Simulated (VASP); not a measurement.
# NiClO (Pmmn) in VASP: notebook, part 2 of 2

VASP 6.6.1. Earlier steps stand in the parts before.

### 3 Single point, r2SCAN, collinear spin, antiferromagnetic start

Input file POSCAR:

```
NiClO
1.0
    3.5604690000      0.0000000000      0.0000000000
    0.0000000000      3.5506330000      0.0000000000
    0.0000000000      0.0000000000      7.5438660000
Ni O Cl
2 2 2
Direct
    0.0000000000      0.5000000000      0.0700000000
    0.5000000000      0.0000000000      0.9300000000
    0.0000000000      0.0000000000      0.9400000000
    0.5000000000      0.5000000000      0.0600000000
    0.0000000000      0.0000000000      0.3000000000
    0.5000000000      0.5000000000      0.7000000000
```

Input file INCAR.step1:

```
PREC = Accurate ; ENCUT = 520
ISMEAR = -1 ; SIGMA = 0.1
LREAL = F ; LASPH = T
NELM = 150 ; ISPIN = 2
MAGMOM = 2 -2 0 0 0 0 ; LMAXMIX = 4
NBANDS = 36 ; GGA = PE
ALGO = Normal ; EDIFF = 1E-4
LWAVE = T ; LCHARG = F
```

Input file INCAR.step2:

```
PREC = Accurate ; ENCUT = 520
EDIFF = 1E-7 ; ISMEAR = -1
SIGMA = 0.1 ; LREAL = F
LASPH = T ; NELM = 150
ALGO = Normal ; ISIF = 2
LWAVE = F ; LCHARG = F
ISPIN = 2 ; MAGMOM = 2 -2 0 0 0 0
LORBIT = 11 ; LMAXMIX = 4
METAGGA = R2SCAN ; LMIXTAU = T
NBANDS = 36 ; ISTART = 1
```

Input file KPOINTS:

```
regular mesh
0
Gamma
  6 6 3
```

Potentials or basis: VASP PAW PBE potentials, release 64 (Ni, O, Cl).

On the command line:

```bash
cat potpaw_PBE.64/Ni/POTCAR potpaw_PBE.64/O/POTCAR potpaw_PBE.64/Cl/POTCAR > POTCAR
cp INCAR.step1 INCAR
mpirun -np 1 vasp_std > vasp.out
cp INCAR.step2 INCAR
mpirun -np 1 vasp_std > vasp.out
```

OUTCAR:

```text
PREC = Accurate
   ENCUT = 520
   EDIFF = 1E-7
   ISMEAR = -1
   LREAL = F
   LASPH = T
   NELM = 150
   ISIF = 2
   ISPIN = 2
   LORBIT = 11
   METAGGA = R2SCAN
   ISTART = 1

 ion  position               nearest neighbor table
   1  0.000  0.500  0.070-   4 1.78   4 1.78   3 2.03   3 2.03   5 2.48   5 2.48   2 2.73   2 2.73
                             2 2.73   2 2.73
   2  0.500  0.000  0.930-   3 1.78   3 1.78   4 2.03   4 2.03   6 2.48   6 2.48   1 2.73   1 2.73
                             1 2.73   1 2.73
   3  0.000  0.000  0.940-   2 1.78   2 1.78   1 2.03   1 2.03
   4  0.500  0.500  0.060-   1 1.78   1 1.78   2 2.03   2 2.03
   5  0.000  0.000  0.300-   1 2.48   1 2.48
   6  0.500  0.500  0.700-   2 2.48   2 2.48

  LATTYP: Found a simple orthorhombic cell.
 ALAT       =     3.5506330000
 B/A-ratio  =     1.0027702103
 C/A-ratio  =     2.1246538293

  Lattice vectors:

 A1 = (   0.0000000000,  -3.5506330000,   0.0000000000)
 A2 = (   3.5604690000,   0.0000000000,   0.0000000000)
 A3 = (   0.0000000000,   0.0000000000,   7.5438660000)
[... 2048 lines left out ...]
  -------------------------------------------------------------------------------------
  Total       11.4939938     -3.5347462      2.0372431      0.0000000      0.0000000      0.0000000
  in kB      193.0965796    -59.3829625     34.2252387      0.0000000      0.0000000      0.0000000
  external PRESSURE =      55.9796186 kB  Pullay stress =       0.0000000 kB

 VOLUME and BASIS-vectors are now :
 -----------------------------------------------------------------------------
  energy-cutoff  :      520.00
  volume of cell :       95.37
      direct lattice vectors                 reciprocal lattice vectors
     3.560469000  0.000000000  0.000000000     0.280861875  0.000000000  0.000000000
     0.000000000  3.550633000  0.000000000     0.000000000  0.281639922  0.000000000
     0.000000000  0.000000000  7.543866000     0.000000000  0.000000000  0.132558028

 POSITION                                       TOTAL-FORCE (eV/Angst)
 -----------------------------------------------------------------------------------
      0.00000      1.77532      0.52807         0.000000      0.000000      3.084354
      1.78023      0.00000      7.01580         0.000000      0.000000     -3.084354
      0.00000      0.00000      7.09123         0.000000      0.000000     -0.334574
      1.78023      1.77532      0.45263         0.000000      0.000000      0.334574
      0.00000      0.00000      2.26316         0.000000      0.000000     -0.242090
      1.78023      1.77532      5.28071         0.000000      0.000000      0.242090
 -----------------------------------------------------------------------------------
    total drift:                                0.000000      0.000000     -0.000000

  FREE ENERGIE OF THE ION-ELECTRON SYSTEM (eV)
  ---------------------------------------------------
  free  energy   TOTEN  =       -51.5025967367 eV

  energy  without entropy=      -51.3998340824  energy(sigma->0) =      -51.45121541

 total charge

# of ion       s       p       d       tot
------------------------------------------
    1        0.429   0.617   8.185   9.232
    2        0.429   0.617   8.185   9.232
    3        1.580   3.476   0.000   5.057
    4        1.580   3.476   0.000   5.057
    5        1.620   3.465   0.000   5.086
    6        1.620   3.465   0.000   5.086
--------------------------------------------------
tot          7.260  15.118  16.371  38.749

 magnetization (x)

# of ion       s       p       d       tot
------------------------------------------
    1        0.013   0.008   1.277   1.298
    2       -0.013  -0.008  -1.277  -1.298
    3       -0.007  -0.118   0.000  -0.126
    4        0.007   0.118   0.000   0.126
    5        0.007   0.147   0.000   0.154
    6       -0.007  -0.147   0.000  -0.154
--------------------------------------------------
tot          0.000   0.000   0.000   0.000
```

OUTCAR.step1:

```text
PREC = Accurate
   ENCUT = 520
   ISMEAR = -1
   LREAL = F
   LASPH = T
[... 2089 lines left out ...]
      0.00000      0.00000      7.09123         0.000000      0.000000     -0.254483
      1.78023      1.77532      0.45263         0.000000      0.000000      0.254483
      0.00000      0.00000      2.26316         0.000000      0.000000     -0.139217
      1.78023      1.77532      5.28071         0.000000      0.000000      0.139217
 -----------------------------------------------------------------------------------
    total drift:                                0.000000      0.000000     -0.000000

  FREE ENERGIE OF THE ION-ELECTRON SYSTEM (eV)
  ---------------------------------------------------
  free  energy   TOTEN  =       -26.4721690062 eV

  energy  without entropy=      -26.2745143748  energy(sigma->0) =      -26.37334169
```

Run time: 23 min. Hardware: 1 thread of AMD EPYC (Zen 3), shared host; peak memory 0.33 GiB.

What came out:

| Quantity | Value |
| --- | --- |
| Free energy | -51.5026 eV |
| Pressure | 5.6 GPa |
| Largest force | 3.084 eV/Å |
| Band gap on the k mesh | zero (filled and empty bands overlap) |
| Net moment | 0.00 μB per cell |
| Site moments | Ni +1.30, -1.30; O -0.13, +0.13; Cl +0.15, -0.15 μB |
| Valence electrons inside the program's atomic spheres | Ni 9.23; O 5.06; Cl 5.09 |

Forces in eV/Å, atoms in the order of the input:
```
Ni   0.000  0.000  3.084
Ni   0.000  0.000 -3.084
O    0.000  0.000 -0.335
O    0.000  0.000  0.335
Cl   0.000  0.000 -0.242
Cl   0.000  0.000  0.242
```

Levels at points of the mesh, in eV from the Fermi level:
Spin up:
| k point | band 21 | band 22 | band 23 | band 24 | band 25 | band 26 |
| --- | --- | --- | --- | --- | --- | --- |
| (0.00, 0.00, 0.00) | -0.49 | -0.45 | -0.33 | -0.20 | 0.82 | 1.69 |
| (0.50, 0.00, 0.00) | -0.39 | 0.10 | 0.18 | 0.79 | 1.81 | 2.44 |
| (0.00, 0.50, 0.00) | -1.27 | -0.61 | -0.38 | -0.21 | 0.99 | 1.01 |
| (0.50, 0.50, 0.00) | -1.12 | -0.84 | 0.36 | 1.08 | 1.25 | 3.13 |
Spin down:
| k point | band 20 | band 21 | band 22 | band 23 | band 24 | band 25 | band 26 | band 27 |
| --- | --- | --- | --- | --- | --- | --- | --- | --- |
| (0.00, 0.00, 0.00) | -1.22 | -0.49 | -0.45 | -0.33 | -0.20 | 0.82 | 1.69 | 6.58 |
| (0.50, 0.00, 0.00) | -1.00 | -0.39 | 0.10 | 0.18 | 0.79 | 1.81 | 2.44 | 8.35 |
| (0.00, 0.50, 0.00) | -1.49 | -1.27 | -0.61 | -0.38 | -0.21 | 0.99 | 1.01 | 8.67 |
| (0.50, 0.50, 0.00) | -1.16 | -1.12 | -0.84 | 0.36 | 1.08 | 1.25 | 3.13 | 8.88 |

Caveat: the stress differs along the axes, from -6 to 19 GPa; the PAW data sets were made with another functional, which shifts forces and pressure a little; semilocal functionals often make such compounds metallic where correlation or magnetic order opens a gap, which also shifts bond lengths.
